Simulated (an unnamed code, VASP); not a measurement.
SnSe: VASP beside the unnamed code

```
Sn Se
1.0
     0.00000    3.01000    3.01000
     3.01000    0.00000    3.01000
     3.01000    3.01000    0.00000
Sn Se
1 1
Direct
  0.00000 0.00000 0.00000
  0.50000 0.50000 0.50000
```

Alike in both runs: task single point; functional PBE; k mesh 5 × 5 × 5; no spin polarisation.

|  | VASP | unnamed code |
| --- | --- | --- |
| version | VASP 6.6.1 | unnamed code |
| potentials or method | VASP PAW PBE potentials, release 64 (Sn_d, Se), cutoff 500 eV | plane waves, PAW |
| occupations | gaussian, width 0.01 eV | fixed |
| valence electrons in the cell | 20 | 30 |

|  | VASP | unnamed code | unnamed code less VASP |
| --- | --- | --- | --- |
| pressure (GPa) | 0.7 | 0.8 | +0.02 |

VASP's potentials hold 20 valence electrons a cell and the unnamed code's 30, so a difference there can come from the potentials and not from the codes. The unnamed code's warnings: stress scf threshold loose.
